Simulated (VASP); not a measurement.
# Tc3Au (Pm-3m) in VASP: relaxation of volume and atoms at fixed shape with LDA

Aim: the relaxation of volume and atoms at fixed shape of Tc3Au with LDA.

Everything below comes from runs of VASP 6.6.1. Logs are shortened: lines on timing, memory, paths and dates and some standing lists are left out, and cuts for length are marked.

## 1. The cell of the first run

The structure is cubic, space group Pm-3m (No. 221). Conventional cell: a = 3.905 Å, b = 3.905 Å, c = 3.905 Å, α = 90.00°, β = 90.00°, γ = 90.00°. Within 3.6 Å of Au (site symmetry m-3m) lie 12 Tc at 2.76 Å. Tc (site symmetry 4/mmm) has 4 Au at 2.76 Å and 8 Tc at 2.76 Å within 3.6 Å.

## 2. Relaxation of volume and atoms at fixed shape, LDA

The input, INCAR:

```
SYSTEM = Tc3Au
PREC = Accurate
ENCUT = 500
EDIFF = 1E-7
ISMEAR = -1
SIGMA = 0.1
LREAL = .FALSE.
LASPH = .TRUE.
NELM = 120
ALGO = Normal
ISIF = 8
LWAVE = .FALSE.
LCHARG = .FALSE.
IBRION = 2
NSW = 80
EDIFFG = -0.01
GGA_COMPAT = .FALSE.
NELMIN = 4
```

The input, KPOINTS:

```
regular mesh
0
G
  5 5 5
  0 0 0
```

The input, POSCAR:

```
Tc3Au
1.0
    3.9050000000      0.0000000000      0.0000000000
    0.0000000000      3.9050000000      0.0000000000
    0.0000000000      0.0000000000      3.9050000000
Au Tc
1 3
Direct
    0.0000000000      0.0000000000      0.0000000000
    0.0000000000      0.5000000000      0.5000000000
    0.5000000000      0.0000000000      0.5000000000
    0.5000000000      0.5000000000      0.0000000000
```

Potentials or basis: VASP PAW LDA potentials, release 64 (Au, Tc_pv).

Command:

```bash
$ cat potpaw_LDA.64/Au/POTCAR potpaw_LDA.64/Tc_pv/POTCAR > POTCAR
$ mpirun -np 1 vasp_std > vasp.out
```

OUTCAR:

```text
SYSTEM = Tc3Au
   PREC = Accurate
   ENCUT = 500
   EDIFF = 1E-7
   ISMEAR = -1
   LREAL = .FALSE.
   LASPH = .TRUE.
   NELM = 120
   ISIF = 8
   IBRION = 2
   NSW = 80
   EDIFFG = -0.01
   NELMIN = 4

 ion  position               nearest neighbor table
   1  0.000  0.000  0.000-   2 2.76   3 2.76   4 2.76   2 2.76   3 2.76   2 2.76   4 2.76   2 2.76
                             3 2.76   4 2.76   3 2.76   4 2.76
   2  0.000  0.500  0.500-   1 2.76   3 2.76   4 2.76   1 2.76   4 2.76   1 2.76   3 2.76   1 2.76
                             3 2.76   4 2.76   4 2.76   3 2.76
   3  0.500  0.000  0.500-   1 2.76   2 2.76   4 2.76   1 2.76   4 2.76   2 2.76   4 2.76   4 2.76
                             1 2.76   2 2.76   1 2.76   2 2.76
   4  0.500  0.500  0.000-   1 2.76   2 2.76   3 2.76   2 2.76   3 2.76   1 2.76   3 2.76   3 2.76
                             1 2.76   2 2.76   2 2.76   1 2.76

  LATTYP: Found a simple cubic cell.
 ALAT       =     3.9050000000

  Lattice vectors:

 A1 = (   3.9050000000,   0.0000000000,   0.0000000000)
 A2 = (   0.0000000000,   3.9050000000,   0.0000000000)
 A3 = (   0.0000000000,   0.0000000000,   3.9050000000)

Analysis of symmetry for initial positions (statically):
=====================================================================
 Subroutine PRICEL returns:
 Original cell was already a primitive cell.

 Routine SETGRP: Setting up the symmetry group for a
 simple cubic supercell.

 Subroutine GETGRP returns: Found 48 space group operations
 (whereof 48 operations were pure point group operations)
 out of a pool of 48 trial point group operations.

The static configuration has the point symmetry O_h .

Analysis of symmetry for dynamics (positions and initial velocities):
=====================================================================
 Subroutine PRICEL returns:
 Original cell was already a primitive cell.

 Routine SETGRP: Setting up the symmetry group for a
 simple cubic supercell.

 Subroutine GETGRP returns: Found 48 space group operations
 (whereof 48 operations were pure point group operations)
 out of a pool of 48 trial point group operations.

The dynamic configuration has the point symmetry O_h .

 Subroutine INISYM returns: Found 48 space group operations
 (whereof 48 operations are pure point group operations),
 and found     1 'primitive' translations

----------------------------------------------------------------------------------------

                                     Primitive cell

  volume of cell :      59.5474

  direct lattice vectors                    reciprocal lattice vectors
     3.905000000  0.000000000  0.000000000     0.256081946  0.000000000  0.000000000
     0.000000000  3.905000000  0.000000000     0.000000000  0.256081946  0.000000000
     0.000000000  0.000000000  3.905000000     0.000000000  0.000000000  0.256081946

  length of vectors
     3.905000000  3.905000000  3.905000000     0.256081946  0.256081946  0.256081946

  position of ions in fractional coordinates (direct lattice)
     0.000000000  0.000000000  0.000000000
     0.000000000  0.500000000  0.500000000
     0.500000000  0.000000000  0.500000000
     0.500000000  0.500000000  0.000000000

  ion indices of the primitive-cell ions
   primitive index   ion index
                 1           1
                 2           2
                 3           3
                 4           4

----------------------------------------------------------------------------------------

 KPOINTS: regular mesh

Automatic generation of k-mesh.
 Grid dimensions read from file:
 generate k-points for:    5    5    5

 Generating k-lattice:

  Cartesian coordinates                     Fractional coordinates (reciprocal lattice)
     0.051216389  0.000000000  0.000000000     0.200000000  0.000000000  0.000000000
     0.000000000  0.051216389  0.000000000     0.000000000  0.200000000  0.000000000
     0.000000000  0.000000000  0.051216389     0.000000000  0.000000000  0.200000000

  Length of vectors
     0.051216389  0.051216389  0.051216389

  Shift w.r.t. Gamma in fractional coordinates (k-lattice)
     0.000000000  0.000000000  0.000000000

 Subroutine IBZKPT returns following result:
 ===========================================

 Found     10 irreducible k-points:

 Following reciprocal coordinates:
            Coordinates               Weight
  0.000000  0.000000  0.000000      1.000000
  0.200000  0.000000  0.000000      6.000000
  0.400000  0.000000  0.000000      6.000000
  0.200000  0.200000  0.000000     12.000000
  0.400000  0.200000  0.000000     24.000000
  0.400000  0.400000  0.000000     12.000000
  0.200000  0.200000  0.200000      8.000000
  0.400000  0.200000  0.200000     24.000000
  0.400000  0.400000  0.200000     24.000000
  0.400000  0.400000  0.400000      8.000000
   k-points           NKPTS =     10   k-points in BZ     NKDIM =     10   number of bands    NBANDS=     30
   number of dos      NEDOS =    301   number of ions     NIONS =      4
   total plane-waves  NPLWV =  21952
   dimension x,y,z NGX =    28 NGY =   28 NGZ =   28
   dimension x,y,z NGXF=    56 NGYF=   56 NGZF=   56
   ions per type =               1   3
   NGX,Y,Z   is equivalent  to a cutoff of  11.92, 11.92, 11.92 a.u.
   NGXF,Y,Z  is equivalent  to a cutoff of  23.84, 23.84, 23.84 a.u.
 SYSTEM =  Tc3Au
   PREC   = accura    normal or accurate (medium, high low for compatibility)
   ISTART =      0    job   : 0-new  1-cont  2-samecut
   ICHARG =      2    charge: 1-file 2-atom 10-const
   ISPIN  =      1    spin polarized calculation?
   LNONCOLLINEAR =      F non collinear calculations
   LSORBIT =      F    spin-orbit coupling
   LASPH  =      T    aspherical Exc in radial PAW
   ENCUT  =  500.0 eV  36.75 Ry    6.06 a.u.   7.12  7.12  7.12*2*pi/ulx,y,z
   NELM   =    120;   NELMIN=  4; NELMDL= -5     # of ELM steps
   EDIFF  = 0.1E-06   stopping-criterion for ELM
   LREAL  =      F    real-space projection
   EDIFFG = -.1E-01   stopping-criterion for IOM
   NSW    =     80    number of steps for IOM
   IBRION =      2    ionic relax: 0-MD 1-quasi-New 2-CG
   NFREE  =      1    steps in history (QN), initial steepest desc. (CG)
   ISIF   =      8    stress and relaxation
   ISYM   =      2    0-nonsym 1-usesym 2-fastsym
   POTIM  = 0.5000    time-step for ionic-motion
   TEBEG  =    0.0;   TEEND  =   0.0 temperature during run
   PSTRESS=    0.0 pullay stress
   NELECT =      50.0000    total number of electrons
   NUPDOWN=      -1.0000    fix difference up-down
   EMIN   =  10.00;   EMAX   =-10.00  energy-range for DOS
   EFERMI =   0.00;   METHOD = LEGACY
   ISMEAR =    -1;   SIGMA  =   0.10  broadening in eV -4-tet -1-fermi 0-gaus
   EFERMI_NEDOS =   21; number of points for ismear=-14 and -15
   IALGO  =     38    algorithm
   IMIX   =      4    mixing-type and parameters
     AMIX     =   0.40;   BMIX     =  1.00
     AMIX_MAG =   1.60;   BMIX_MAG =  1.00
  volume/ion in A,a.u.               =      14.89       100.46
  Fermi-wavevector in a.u.,A,eV,Ry     =   1.544462  2.918609 32.454817  2.385362
  Thomas-Fermi vector in A             =   2.649979
   LORBIT       =      0    0 simple, 1 ext, 2 COOP (PROOUT), +10 PAW based schemes
   GGA     = CA    functional components
   LHFCALC =     F    Hartree Fock is set to
   AEXX    =    0.0000 exact exchange contribution
   IVDW    =     0    specifies the selected vdW correction
   LEPSILON=     F    determine dielectric tensor
   LRPA    =     F    only Hartree local field effects (RPA)
 conjugate gradient relaxation of ions
 non-spin polarized calculation
  energy-cutoff  :      500.00
  volume of cell :       59.55
 maximum number of plane-waves:      1523
   NGX = 15   NGY = 15   NGZ = 15

--------------------------------------- Ionic step        1  -------------------------------------------

 number of electron      49.9999993 magnetization

 Free energy of the ion-electron system (eV)
  ---------------------------------------------------
  ext. energy  EPLUGINS =         0.00000000
  ---------------------------------------------------
  free energy    TOTEN  =       -38.79112695 eV

  energy without entropy =      -38.67209272  energy(sigma->0) =      -38.73160984

------------------------ aborting loop because EDIFF is reached ----------------------------------------

  FORCE on cell =-STRESS in cart. coord.  units (eV):
  Direction    XX          YY          ZZ          XY          YZ          ZX
  --------------------------------------------------------------------------------------
  -------------------------------------------------------------------------------------
  Total       -4.5732992     -4.5732992     -4.5732992      0.0000000      0.0000000     -0.0000000
  in kB     -123.0487163   -123.0487163   -123.0487163      0.0000000      0.0000000     -0.0000000
  external PRESSURE =    -123.0487163 kB  Pullay stress =       0.0000000 kB

 VOLUME and BASIS-vectors are now :
 -----------------------------------------------------------------------------
  energy-cutoff  :      500.00
  volume of cell :       59.55
      direct lattice vectors                 reciprocal lattice vectors
     3.905000000  0.000000000  0.000000000     0.256081946  0.000000000  0.000000000
     0.000000000  3.905000000  0.000000000     0.000000000  0.256081946  0.000000000
     0.000000000  0.000000000  3.905000000     0.000000000  0.000000000  0.256081946

 POSITION                                       TOTAL-FORCE (eV/Angst)
 -----------------------------------------------------------------------------------
      0.00000      0.00000      0.00000         0.000000      0.000000      0.000000
      0.00000      1.95250      1.95250         0.000000      0.000000      0.000000
      1.95250      0.00000      1.95250         0.000000      0.000000      0.000000
      1.95250      1.95250      0.00000         0.000000      0.000000      0.000000
 -----------------------------------------------------------------------------------
    total drift:                                0.000000      0.000000      0.000000

  FREE ENERGIE OF THE ION-ELECTRON SYSTEM (eV)
  ---------------------------------------------------
  free  energy   TOTEN  =       -38.7911269541 eV
[... 169 lines left out ...]
 VOLUME and BASIS-vectors are now :
 -----------------------------------------------------------------------------
  energy-cutoff  :      500.00
  volume of cell :       57.12
      direct lattice vectors                 reciprocal lattice vectors
     3.851256871  0.000000000  0.000000000     0.259655493  0.000000000  0.000000000
     0.000000000  3.851256871  0.000000000     0.000000000  0.259655493  0.000000000
     0.000000000  0.000000000  3.851256871     0.000000000  0.000000000  0.259655493

 POSITION                                       TOTAL-FORCE (eV/Angst)
 -----------------------------------------------------------------------------------
      0.00000      0.00000      0.00000         0.000000      0.000000      0.000000
      0.00000      1.92563      1.92563         0.000000      0.000000      0.000000
      1.92563      0.00000      1.92563         0.000000      0.000000      0.000000
      1.92563      1.92563      0.00000         0.000000      0.000000      0.000000
 -----------------------------------------------------------------------------------
    total drift:                                0.000000      0.000000      0.000000

  FREE ENERGIE OF THE ION-ELECTRON SYSTEM (eV)
  ---------------------------------------------------
  free  energy   TOTEN  =       -38.8906785285 eV

  energy  without entropy=      -38.7798160126  energy(sigma->0) =      -38.83524727

--------------------------------------- Ionic step        7  -------------------------------------------

 number of electron      49.9999981 magnetization

 Free energy of the ion-electron system (eV)
  ---------------------------------------------------
  ext. energy  EPLUGINS =         0.00000000
  ---------------------------------------------------
  free energy    TOTEN  =       -38.89075022 eV

  energy without entropy =      -38.78009139  energy(sigma->0) =      -38.83542080

 E-fermi :  12.9734     XC(G=0): -14.0553

 val. band max:       12.8097591471   @ k =   0.4000   0.0000   0.0000
 cond. band min:      12.9917708284   @ k =   0.4000   0.2000   0.0000
 fundamental gap:      0.1820116813
 Fermi energy:        12.9733790752

 k-point     1 :       0.0000    0.0000    0.0000
  band No.  band energies     occupation
      1     -26.4487      2.00000
      2     -26.4487      2.00000
      3     -26.4487      2.00000
      4     -25.9258      2.00000
      5     -25.9258      2.00000
      6     -25.9258      2.00000
[... 22 lines left out ...]
     29      15.5899      0.00000
     30      15.5899      0.00000
[... 308 lines left out ...]
 VOLUME and BASIS-vectors are now :
 -----------------------------------------------------------------------------
  energy-cutoff  :      500.00
  volume of cell :       57.06
      direct lattice vectors                 reciprocal lattice vectors
     3.849811850  0.000000000  0.000000000     0.259752954  0.000000000  0.000000000
     0.000000000  3.849811850  0.000000000     0.000000000  0.259752954  0.000000000
     0.000000000  0.000000000  3.849811850     0.000000000  0.000000000  0.259752954

 POSITION                                       TOTAL-FORCE (eV/Angst)
 -----------------------------------------------------------------------------------
      0.00000      0.00000      0.00000         0.000000      0.000000      0.000000
      0.00000      1.92491      1.92491         0.000000      0.000000      0.000000
      1.92491      0.00000      1.92491         0.000000      0.000000      0.000000
      1.92491      1.92491      0.00000         0.000000      0.000000      0.000000
 -----------------------------------------------------------------------------------
    total drift:                                0.000000      0.000000      0.000000

  FREE ENERGIE OF THE ION-ELECTRON SYSTEM (eV)
  ---------------------------------------------------
  free  energy   TOTEN  =       -38.8907502214 eV

  energy  without entropy=      -38.7800913868  energy(sigma->0) =      -38.83542080

 reached required accuracy - stopping structural energy minimisation
```

Run time: 88 s. Hardware: 1 thread of Intel Xeon 8481C, shared host; peak memory 0.15 GiB.

Results:

```yaml
Free_energy: -38.8908 eV
Relaxed_volume: 14.26 Å³/atom
Relaxed_cell: a = 3.850 Å, b = 3.850 Å, c = 3.850 Å, α = 90.00°, β = 90.00°, γ = 90.00°
Space_group_after_relaxing_to_0.1_Å: Pm-3m (No. 221)
Energy_gained_by_relaxing: 24.9 meV/atom
Ionic_steps: 7
Pressure_after_relaxing: 0.0 GPa
Band_gap_on_the_k_mesh: zero (bands 25 and 26 overlap by 2.10 eV)
```

The path:
```tsv
step	energy change (eV)	largest force (eV/Å)	pressure (GPa)	volume (Å³)
1	0.0000	0.0000	-12.30	59.55
2	0.9416	0.0000	55.16	50.23
3	-0.0993	0.0000	-0.71	57.19
4	-0.0996	0.0000	-0.13	57.08
5	-0.0996	0.0000	0.14	57.03
6	-0.0996	0.0000	-0.36	57.12
7	-0.0996	0.0000	0.00	57.06
```

Final structure:
```
CELL_PARAMETERS angstrom
3.84981 0.00000 0.00000
0.00000 3.84981 0.00000
0.00000 0.00000 3.84981
ATOMIC_POSITIONS crystal
Au 0.00000 0.00000 0.00000
Tc 0.00000 0.50000 0.50000
Tc 0.50000 0.00000 0.50000
Tc 0.50000 0.50000 0.00000
```

Caveat: spin-orbit coupling is left out, which moves the levels of the heavy elements.

The gap in the log of VASP goes by the Fermi energy; the results here count the filled bands.